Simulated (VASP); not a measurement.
Set up this calculation in VASP 6.6.1, as the native input.

- Task: single point
- Functional: PBE
- Dispersion: D3(BJ)
- Potentials or basis: VASP PAW PBE potentials, release 64 (Cl, H)
- Cutoff: 520 eV
- k mesh: 1 × 1 × 1
- Occupations: fermi-dirac, width 0.05 eV
- Spin: no spin polarisation
- Dipole correction: no
- Further INCAR settings: ALGO = Normal; EDIFF = 1e-06; NBANDS = 36

The structure of HCl lies in POSCAR:

```
HCl
1.0
    6.5061090000      0.0000000000      0.0000000000
    0.0000000000      6.5061090000      0.0000000000
    0.0000000000      0.0000000000      6.5061090000
Cl H
6 6
Direct
    0.6234140867      0.3721732913      0.9205040985
    0.3156879173      0.8868126864     -0.0297105382
    0.8438069513      0.6630537546      0.2546990836
    0.1337358473      0.6043243358      0.6166358418
    0.6531861056      1.0058853917      0.5462865747
    1.1978741826      0.1449099608      0.3298899542
    0.4605517676      0.3409872168      0.8200292986
    0.4135805287      0.7500335454     -0.1147536876
    0.7367229784      0.7178945204      0.1085748794
    0.2165195818      0.4421844147      0.5459484309
    0.5584443790      0.9954183061      0.7148973373
    1.2144124853     -0.0047647526      0.4477023056
```

These files were run (other wordings do the same):

INCAR

```
SYSTEM = HCl
PREC = Accurate
ENCUT = 520
EDIFF = 1E-6
ISMEAR = -1
SIGMA = 0.05
LREAL = .False.
LASPH = .True.
NELM = 100
ALGO = Normal
ISIF = 2
LWAVE = .False.
LCHARG = .False.
GGA = PE
IVDW = 12
NBANDS = 36
```

KPOINTS

```
regular mesh
0
Gamma
  1 1 1
  0 0 0
```

Potentials or basis: VASP PAW PBE potentials, release 64 (Cl, H).

Run with:

```console
$ cat potpaw_PBE.64/Cl/POTCAR potpaw_PBE.64/H/POTCAR > POTCAR
$ mpirun -np 1 vasp_gam > vasp.out
```

Results of the run:

```json
{
 "Pressure": "3.2 GPa",
 "Largest force": "2.260 eV/Å",
 "Dispersion energy per atom": "-0.070 eV"
}
```

Caveat: the k points lie up to 0.97 Å⁻¹ apart, too coarse for converged energies, forces and pressures; the atoms stand as in a frame of molecular dynamics.

Wall time 15 s on 1 thread of Intel Xeon 8481C, with other jobs on the host, peak memory 0.3 GiB.
